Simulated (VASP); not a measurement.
# Si4W2Cl in VASP: notebook, part 2 of 2

VASP 6.6.1. Earlier steps stand in the parts before.

**3. Single point, PBE**

INCAR reads:

```
SYSTEM = Si4W2Cl
ALGO     = Normal         ! electronic algorithm
DIPOL    = 0.5 0.5 0.362
EDIFF    = 1E-6           ! SCF threshold, eV
ENCUT    = 520            ! plane-wave cutoff, eV
GGA      = PE             ! functional
IDIPOL   = 3            
ISIF     = 2              ! what is computed and relaxed
ISMEAR   = 0              ! smearing method
LASPH    = .True.         ! aspherical terms in the spheres
LCHARG   = .False.        ! write CHGCAR
LDIPOL   = .True.       
LREAL    = .False.        ! projectors in reciprocal space
LWAVE    = .False.        ! write WAVECAR
NBANDS   = 34             ! bands
NELM     = 80             ! most SCF steps
PREC     = Accurate       ! precision mode
SIGMA    = 0.1            ! smearing width, eV
```

KPOINTS reads:

```
k-points
0
Gamma
  8 8 1
  0 0 0
```

POSCAR reads:

```
Si4W2Cl
1.0
    3.2290359795      0.0000000000      0.0000000000
    0.0000000000      3.2290359795      0.0000000000
    0.0000000000      0.0000000000     21.9368337387
Si W Cl
4 2 1
Direct
    0.0000000000      0.0000000000      0.1823417202
    0.0000000000      0.0000000000      0.3010024140
    0.5000000000      0.5000000000      0.3590131320
    0.5000000000      0.5000000000      0.4757675544
    0.5000000000      0.5000000000      0.2416720671
    0.0000000000      0.0000000000      0.4178417948
    0.7500000000      1.0000000000      0.5554444286
```

Potentials or basis: VASP PAW PBE potentials, release 64 (Si, W_sv, Cl).

The run is started by

```sh
$ cat potpaw_PBE.64/Si/POTCAR potpaw_PBE.64/W_sv/POTCAR potpaw_PBE.64/Cl/POTCAR > POTCAR
$ mpirun -np 1 vasp_std > vasp.out
```

OUTCAR:

```text
SYSTEM = Si4W2Cl
   EDIFF = 1E-6
   ENCUT = 520
   GGA = PE
   ISIF = 2
   ISMEAR = 0
   LASPH = .True.
   LREAL = .False.
   NELM = 80
   PREC = Accurate

 ion  position               nearest neighbor table
   1  0.000  0.000  0.182-   2 2.60   5 2.63   5 2.63   5 2.63   5 2.63
   2  0.000  0.000  0.301-   6 2.56   1 2.60   3 2.61   3 2.61   3 2.61   3 2.61   5 2.63   5 2.63
                             5 2.63   5 2.63
   3  0.500  0.500  0.359-   4 2.56   5 2.57   2 2.61   2 2.61   2 2.61   2 2.61   6 2.62   6 2.62
                             6 2.62   6 2.62
   4  0.500  0.500  0.476-   7 2.51   7 2.51   3 2.56   6 2.61   6 2.61   6 2.61   6 2.61
   5  0.500  0.500  0.242-   3 2.57   1 2.63   1 2.63   1 2.63   1 2.63   2 2.63   2 2.63   2 2.63
                             2 2.63
   6  0.000  0.000  0.418-   2 2.56   4 2.61   4 2.61   4 2.61   4 2.61   3 2.62   3 2.62   3 2.62
                             3 2.62
   7  0.750  0.000  0.555-   4 2.51   4 2.51

  LATTYP: Found a simple tetragonal cell.
 ALAT       =     3.2290359795
 C/A-ratio  =     6.7936170046

  Lattice vectors:

[... 200 lines left out ...]
      1     -72.0126      2.00000
      2     -71.8114      2.00000
      3     -36.2963      2.00000
      4     -36.2341      2.00000
      5     -36.1985      2.00000
      6     -36.0721      2.00000
[... 877 lines left out ...]
     33       5.5491      0.00000
     34       5.7377      0.00000

 [... further k-points ...]

------------------------ aborting loop because EDIFF is reached ----------------------------------------

 vacuum level on the upper side and lower side of the slab       (xc-potential included)         0.302        -0.550

  FORCE on cell =-STRESS in cart. coord.  units (eV):
  Direction    XX          YY          ZZ          XY          YZ          ZX
  --------------------------------------------------------------------------------------
  -------------------------------------------------------------------------------------
  Total        0.9216686     -1.3115137     -0.1701543      0.0000000      0.0000000     -0.3458992
  in kB        6.4560321     -9.1867882     -1.1918834      0.0000000      0.0000000     -2.4229277
  external PRESSURE =      -1.3075465 kB  Pullay stress =       0.0000000 kB

 VOLUME and BASIS-vectors are now :
 -----------------------------------------------------------------------------
  energy-cutoff  :      520.00
  volume of cell :      228.73
      direct lattice vectors                 reciprocal lattice vectors
     3.229035979  0.000000000  0.000000000     0.309689953  0.000000000  0.000000000
     0.000000000  3.229035979  0.000000000     0.000000000  0.309689953  0.000000000
     0.000000000  0.000000000 21.936833739     0.000000000  0.000000000  0.045585430

 POSITION                                       TOTAL-FORCE (eV/Angst)
 -----------------------------------------------------------------------------------
      0.00000      0.00000      4.00000        -0.035927      0.000000      0.475215
      0.00000      0.00000      6.60304         0.037743      0.000000     -0.566999
      1.61452      1.61452      7.87561        -0.049242      0.000000     -0.470623
      1.61452      1.61452     10.43683         0.196082      0.000000      0.411906
      1.61452      1.61452      5.30152         0.034729      0.000000      0.068189
      0.00000      0.00000      9.16613         0.019685      0.000000      0.080910
      2.42178      0.00000     12.18469        -0.203071      0.000000      0.001402
 -----------------------------------------------------------------------------------
    total drift:                               -0.000066     -0.000000     -0.000490

  FREE ENERGIE OF THE ION-ELECTRON SYSTEM (eV)
  ---------------------------------------------------
  free  energy   TOTEN  =       -49.4120634515 eV

  energy  without entropy=      -49.4003541155  energy(sigma->0) =      -49.40620878

 vacuum level on the upper side and lower side of the slab         7.232         6.324
```

stdout:

```text
POSCAR found type information on POSCAR SiW Cl
 POSCAR found :  3 types and       7 ions
 scaLAPACK will be used
 LDA part: xc-table for (Slater+PW92), standard interpolation
 POSCAR, INCAR and KPOINTS ok, starting setup
 FFT: planning ... GRIDC
 FFT: planning ... GRID_SOFT
 FFT: planning ... GRID
 WAVECAR not read
 entering main loop
```

Wall time 10 min (1 thread of Intel Xeon 8259CL, shared host); peak memory 0.42 GiB.

Results:

```
Free energy            : -49.4121 eV
Largest force          : 0.568 eV/Å
Band gap on the k mesh : zero (an odd number of electrons rules out a gap without spin polarisation)
```

Forces on the atoms (eV/Å):
```
Si  -0.036  0.000  0.475
Si   0.038  0.000 -0.567
Si  -0.049  0.000 -0.471
Si   0.196  0.000  0.412
W    0.035  0.000  0.068
W    0.020  0.000  0.081
Cl  -0.203  0.000  0.001
```

Caveat: spin-orbit coupling is left out, which moves the levels of the heavy elements; an odd number of electrons without spin polarisation forces a metal; a magnetic or distorted state may lie lower.

**4. Single point, PBE**

INCAR reads:

```
PREC = Accurate
ENCUT = 520
EDIFF = 1E-7
ISMEAR = 0
SIGMA = 0.1
LREAL = F
LASPH = T
NELM = 60
ALGO = Normal
ISIF = 2
LWAVE = F
LCHARG = F
LDIPOL = T
IDIPOL = 3
DIPOL = 0.5 0.5 0.364
GGA = PE
NBANDS = 34
```

KPOINTS reads:

```
Automatic mesh
0
Gamma
  8 8 1
```

Changes to POSCAR since step 3:

```diff
@@ -14,2 +14,2 @@
     0.0000000000      0.0000000000      0.4178417948
-    0.7500000000      1.0000000000      0.5554444286
+    0.5000000000      0.6250000000      0.5683283014
```

The run is started by

```sh
$ cat potpaw_PBE.64/Si/POTCAR potpaw_PBE.64/W_sv/POTCAR potpaw_PBE.64/Cl/POTCAR > POTCAR
$ mpirun -np 1 vasp_std > vasp.out
```

Wall time 11 min (1 thread of Intel Xeon 8259CL, shared host); peak memory 0.41 GiB.

It converged, with:

- Free energy: -50.1600 eV
- Largest force: 0.627 eV/Å
- Band gap on the k mesh: zero (an odd number of electrons rules out a gap without spin polarisation)

Forces in eV/Å, atoms in the order of the input:
```
Si   0.000  0.001  0.428
Si   0.000  0.009 -0.538
Si   0.000  0.004 -0.299
Si   0.000  0.146  0.610
W    0.000 -0.008 -0.002
W    0.000  0.214 -0.170
Cl   0.000 -0.365 -0.029
```

Levels at points of the mesh, in eV from the Fermi level:
| k point | band 24 | band 25 | band 26 | band 27 | band 28 | band 29 |
| --- | --- | --- | --- | --- | --- | --- |
| (0.00, 0.00, 0.00) | -0.58 | 0.72 | 0.74 | 0.91 | 0.94 | 0.98 |
| (0.50, 0.00, 0.00) | -1.45 | -0.29 | -0.25 | -0.14 | 2.63 | 2.71 |
| (0.00, 0.50, 0.00) | -1.35 | -0.29 | -0.24 | -0.14 | 2.57 | 2.72 |
| (0.50, 0.50, 0.00) | -1.97 | -1.95 | -0.34 | 0.89 | 1.87 | 2.99 |

Caveat: spin-orbit coupling is left out, which moves the levels of the heavy elements; an odd number of electrons without spin polarisation forces a metal; a magnetic or distorted state may lie lower.

**5. Overview**

```csv
cell,gap on the mesh (eV),largest force (eV/Å)
"as given, atomic positions A",none,0.75
"as given, atomic positions B",none,0.57
"as given, atomic positions C",none,0.63
```

Alike in all rows: task single point; level PBE; potentials or basis VASP PAW PBE potentials, release 64 (Si, W_sv, Cl); no spin polarisation; k mesh 8 × 8 × 1; cutoff (eV) 520; smearing gaussian 0.1 eV.

Caveats: spin-orbit coupling is left out, which moves the levels of the heavy elements; an odd number of electrons without spin polarisation forces a metal; a magnetic or distorted state may lie lower.

Total energies depend on the potentials used, so only differences within one code and one set of settings carry meaning.
